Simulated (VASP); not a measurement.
Here is a VASP 6.6.1 calculation.

The input INCAR:

```
SYSTEM = InAs
  ALGO = Normal
  DIPOL = 0.5 0.5 0.413
  EDIFF = 1E-6
  ENCUT = 400
  GGA = PE
  GGA_COMPAT = .False.
  IDIPOL = 3
  ISIF = 2
  ISMEAR = 0
  IVDW = 12
  LASPH = .True.
  LCHARG = .False.
  LDIPOL = .True.
  LREAL = .False.
  LWAVE = .False.
  NBANDS = 26
  NELM = 120
  NELMDL = -8
  PREC = Accurate
  SIGMA = 0.05
```

File KPOINTS:

```
k-points
0
Gamma
  6 6 1
  0 0 0
```

File POSCAR:

```
InAs
1.0
    4.3353559979      0.0000000000      0.0000000000
   -2.1676779990      3.7545284287      0.0000000000
    0.0000000000      0.0000000000     18.8390615430
In As
2 2
Direct
    0.3333333333      0.6666666667      0.2744048986
    0.3333333333      0.6666666667      0.5880898854
    0.6666666667      0.3333333333      0.2388654015
    0.6666666667      0.3333333333      0.5525503883
```

Potentials or basis: VASP PAW PBE potentials, release 64 (In_d, As).

Launch:

```bash
$ cat potpaw_PBE.64/In_d/POTCAR potpaw_PBE.64/As/POTCAR > POTCAR
$ mpirun -np 1 vasp_std > vasp.out
```

(1) Predict the band gap on the k mesh.

(2) What does it give for the largest force?

## Answers

(1) 0.10 eV, direct.

(2) 0.065 eV/Å.

Caveat: spin-orbit coupling is left out, which moves the levels of the heavy elements.

Time and hardware: the PBE+D3(BJ) single point behind this (4 atoms in its input) took 72 s on one MPI rank of Intel Xeon Platinum 8488C (Sapphire Rapids). The host was shared with other jobs.
